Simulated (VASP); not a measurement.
# Eu2Sb2Au (a cell with a defect) in VASP: further runs, part 2 of 2

VASP 6.6.1. Earlier steps stand in the parts before.

**3. Density of states, PBE+U, collinear spin, antiferromagnetic start**

File POSCAR:

```
Eu2Sb2Au
1.0
    2.4151920000      4.1505270000     -0.0051490000
   -2.3836040000      4.1322890000     -0.0008080000
   -0.0078900000     -0.0062500000      8.5865570000
Sb Au Eu
2 1 2
Direct
    0.3419260000      0.3047430000      0.2440760000
    0.6797100000      0.6437920000      0.7980030000
    0.3306360000      0.3026770000      0.7671170000
    0.9534950000      0.0410590000      0.9666270000
    0.0532640000      0.9661580000      0.4998310000
```

File INCAR.step1:

```
SYSTEM = Eu2Sb2Au
  ALGO = Normal
  EDIFF = 1E-7
  ENCUT = 520
  GGA = PE
  ISIF = 2
  ISMEAR = -1
  ISPIN = 2
  LASPH = .True.
  LCHARG = .True.
  LDAU = .True.
  LDAUJ = 0 0 0
  LDAUL = -1 -1 3
  LDAUPRINT = 1
  LDAUTYPE = 2
  LDAUU = 0 0 2.44
  LMAXMIX = 6
  LREAL = .False.
  LWAVE = .False.
  MAGMOM = 0 0 0 7 -7
  NBANDS = 40
  NELM = 150
  PREC = Accurate
  SIGMA = 0.1
```

File KPOINTS.step1:

```
k-points
0
Gamma
  4 4 2
  0 0 0
```

File INCAR.step2:

```
SYSTEM = Eu2Sb2Au
  ALGO = Normal
  EDIFF = 1E-7
  ENCUT = 520
  GGA = PE
  ICHARG = 11
  ISIF = 2
  ISMEAR = -5
  ISPIN = 2
  LASPH = .True.
  LCHARG = .False.
  LDAU = .True.
  LDAUJ = 0 0 0
  LDAUL = -1 -1 3
  LDAUPRINT = 1
  LDAUTYPE = 2
  LDAUU = 0 0 2.44
  LMAXMIX = 6
  LORBIT = 11
  LREAL = .False.
  LWAVE = .False.
  MAGMOM = 0 0 0 7 -7
  NBANDS = 40
  NEDOS = 1001
  NELM = 150
  PREC = Accurate
  SIGMA = 0.1
```

File KPOINTS.step2:

```
k-points
0
Gamma
  6 6 3
  0 0 0
```

Potentials or basis: VASP PAW PBE potentials, release 64 (Sb, Au, Eu).

Command:

```bash
cat potpaw_PBE.64/Sb/POTCAR potpaw_PBE.64/Au/POTCAR potpaw_PBE.64/Eu/POTCAR > POTCAR
cp INCAR.step1 INCAR
cp KPOINTS.step1 KPOINTS
mpirun -np 1 vasp_std > vasp.out
cp INCAR.step2 INCAR
cp KPOINTS.step2 KPOINTS
mpirun -np 1 vasp_std > vasp.out
```

OUTCAR:

```text
SYSTEM = Eu2Sb2Au
   EDIFF = 1E-7
   ENCUT = 520
   GGA = PE
   ICHARG = 11
   ISIF = 2
   ISMEAR = -5
   ISPIN = 2
   LASPH = .True.
   LORBIT = 11
   LREAL = .False.
   NELM = 150
   PREC = Accurate

 ion  position               nearest neighbor table
   1  0.342  0.305  0.244-   5 3.41   4 3.50   5 3.52   4 3.61
   2  0.680  0.644  0.798-   3 2.73   3 2.74   3 2.87   4 2.89   4 3.14   4 3.36   5 3.65
   3  0.331  0.303  0.767-   2 2.73   2 2.74   2 2.87   4 3.12   4 3.17   5 3.42   4 3.51
   4  0.953  0.041  0.967-   2 2.89   3 3.12   2 3.14   3 3.17   2 3.36   1 3.50   3 3.51   1 3.61

   5  0.053  0.966  0.500-   1 3.41   3 3.42   1 3.52   2 3.65

  LATTYP: Found a triclinic cell.
 ALAT       =     4.8020884297
 B/A-ratio  =     0.9934156273
 C/A-ratio  =     1.7880892918
 COS(alpha) =     0.0003407580
 COS(beta)  =     0.0021635074
 COS(gamma) =     0.4973900747

  Lattice vectors:

 A1 = (  -2.4151920000,  -4.1505270000,   0.0051490000)
 A2 = (   2.3836040000,  -4.1322890000,   0.0008080000)
 A3 = (  -0.0078900000,  -0.0062500000,   8.5865570000)

Analysis of symmetry for initial positions (statically):
=====================================================================
 Subroutine PRICEL returns:
 Original cell was already a primitive cell.

 Routine SETGRP: Setting up the symmetry group for a
 triclinic supercell.

 Subroutine GETGRP returns: Found  1 space group operations
 (whereof  1 operations were pure point group operations)
 out of a pool of  2 trial point group operations.

The static configuration has the point symmetry C_1 .

Analysis of symmetry for dynamics (positions and initial velocities):
=====================================================================
 Subroutine PRICEL returns:
[... 258 lines left out ...]
  ext. energy  EPLUGINS =         0.00000000
  ---------------------------------------------------
  free energy    TOTEN  =       -36.86513065 eV

  energy without entropy =      -36.86513065  energy(sigma->0) =      -36.86513065

 E-fermi :   3.6115     XC(G=0):  -9.1302

 val. band max:        3.6728115031   @ k =   0.0000   0.0000   0.0000
 cond. band min:       3.5848568923   @ k =  -0.1667  -0.3333   0.3333
 fundamental gap:     -0.0879546108
 Fermi energy:         3.6114801682

 spin component 1

 k-point     1 :       0.0000    0.0000    0.0000
  band No.  band energies     occupation
      1     -37.0601      1.00000
      2     -34.1579      1.00000
      3     -16.0054      1.00000
      4     -15.9154      1.00000
      5     -15.8827      1.00000
      6     -13.8753      1.00000
[... 2009 lines left out ...]
     38       8.4033      0.00000
     39       8.9980      0.00000

 [... further k-points ...]

 [bands above 39 left out]

------------------------ aborting loop because EDIFF is reached ----------------------------------------

  FORCE on cell =-STRESS in cart. coord.  units (eV):
  Direction    XX          YY          ZZ          XY          YZ          ZX
  --------------------------------------------------------------------------------------
  -------------------------------------------------------------------------------------
  Total        0.4222233     -0.2420936      0.1130303     -0.9235250     -0.6454909      1.7018804
  in kB        3.9642429     -2.2730107      1.0612384     -8.6709516     -6.0604969     15.9789092
  external PRESSURE =       0.9174902 kB  Pullay stress =       0.0000000 kB

 VOLUME and BASIS-vectors are now :
 -----------------------------------------------------------------------------
  energy-cutoff  :      520.00
  volume of cell :      170.64
      direct lattice vectors                 reciprocal lattice vectors
     2.415192000  4.150527000 -0.005149000     0.207930022  0.119939108  0.000278364
    -2.383604000  4.132289000 -0.000808000    -0.208847570  0.121528290 -0.000103447
    -0.007890000 -0.006250000  8.586557000     0.000105034  0.000083358  0.116461272

 POSITION                                       TOTAL-FORCE (eV/Angst)
 -----------------------------------------------------------------------------------
      0.09750      2.67693      2.09377        -0.003038      0.092086      0.072738
      0.10079      5.47650      6.84808        -1.093478      0.029212     -1.308625
      0.07103      2.61827      6.58495        -0.114045      0.396743     -0.622024
      2.19738      4.12113      8.29506         1.301683     -0.364258      2.208713
     -2.17824      4.21039      4.29077        -0.091122     -0.153783     -0.350801
 -----------------------------------------------------------------------------------
    total drift:                                0.002221     -0.007179      0.017525

  FREE ENERGIE OF THE ION-ELECTRON SYSTEM (eV)
  ---------------------------------------------------
  free  energy   TOTEN  =       -36.8651306485 eV

  energy  without entropy=      -36.8651306485  energy(sigma->0) =      -36.86513065

 total charge

# of ion       s       p       d       f       tot
--------------------------------------------------
    1        1.158   1.206   0.004   0.000   2.368
    2        1.126   1.340   0.034   0.000   2.500
    3        0.652   0.340   8.721   0.000   9.714
    4        2.038   5.755   0.333   6.739  14.865
    5        2.034   5.754   0.197   6.784  14.769
--------------------------------------------------
tot          7.008  14.395   9.289  13.523  44.215

 magnetization (x)

# of ion       s       p       d       f       tot
--------------------------------------------------
    1       -0.000  -0.009  -0.000   0.000  -0.010
    2       -0.005  -0.000   0.002   0.000  -0.004
    3       -0.002  -0.001  -0.001   0.000  -0.004
    4       -0.011  -0.113   0.072   6.716   6.663
    5        0.011   0.116  -0.050  -6.776  -6.699
--------------------------------------------------
tot         -0.008  -0.007   0.022  -0.060  -0.053
```

OSZICAR.step1:

```text
N       E                     dE             d eps       ncg     rms          rms(c)
DAV:   1     0.498250201428E+03    0.49825E+03   -0.17986E+04  4288   0.467E+03
DAV:   2     0.102102602292E+03   -0.39615E+03   -0.35438E+03  5040   0.705E+02
DAV:   3    -0.141420904826E+02   -0.11624E+03   -0.11187E+03  4904   0.239E+02
[... 31 lines left out ...]
DAV:  35    -0.369187859683E+02   -0.45923E-06   -0.14139E-06  4504   0.189E-02    0.181E-01
DAV:  36    -0.369187863049E+02   -0.33663E-06   -0.95090E-07  4224   0.103E-02    0.141E-01
DAV:  37    -0.369187865370E+02   -0.23214E-06   -0.25431E-07  2696   0.121E-02    0.910E-02
DAV:  38    -0.369187869595E+02   -0.42248E-06   -0.88627E-07  4672   0.169E-02    0.122E-02
DAV:  39    -0.369187869995E+02   -0.40042E-07   -0.87048E-08  2432   0.851E-03
   1 F= -.36918787E+02 E0= -.36850395E+02  d E =-.136784E+00  mag=    -0.0995
```

Run time: 24 min. Hardware: 1 thread of Intel Xeon 6975P-C (Granite Rapids), shared host; peak memory 0.76 GiB.

Results:

```yaml
Net_moment: -0.10 μB per cell
Site_moments: Sb -0.01, -0.00; Au -0.00; Eu +6.66, -6.70 μB
Valence_electrons_inside_the_program's_atomic_spheres: Sb 2.37, 2.50; Au 9.71; Eu 14.87, 14.77
```

Eigenvalues of the final occupation matrices:
| site | spin | trace | eigenvalues |
| --- | --- | --- | --- |
| site 4 f | 1 | 6.69 | 0.93 0.94 0.95 0.96 0.97 0.97 0.97 |
| site 4 f | 2 | 0.01 | 0.00 0.00 0.00 0.00 0.00 0.00 0.00 |
| site 5 f | 1 | 0.00 | 0.00 0.00 0.00 0.00 0.00 0.00 0.00 |
| site 5 f | 2 | 6.76 | 0.95 0.95 0.97 0.97 0.97 0.97 0.97 |

Caveat: the k points lie up to 0.38 Å⁻¹ apart; spin-orbit coupling is left out, which moves the levels of the heavy elements; tetrahedron occupations give inexact forces and stress in metals.
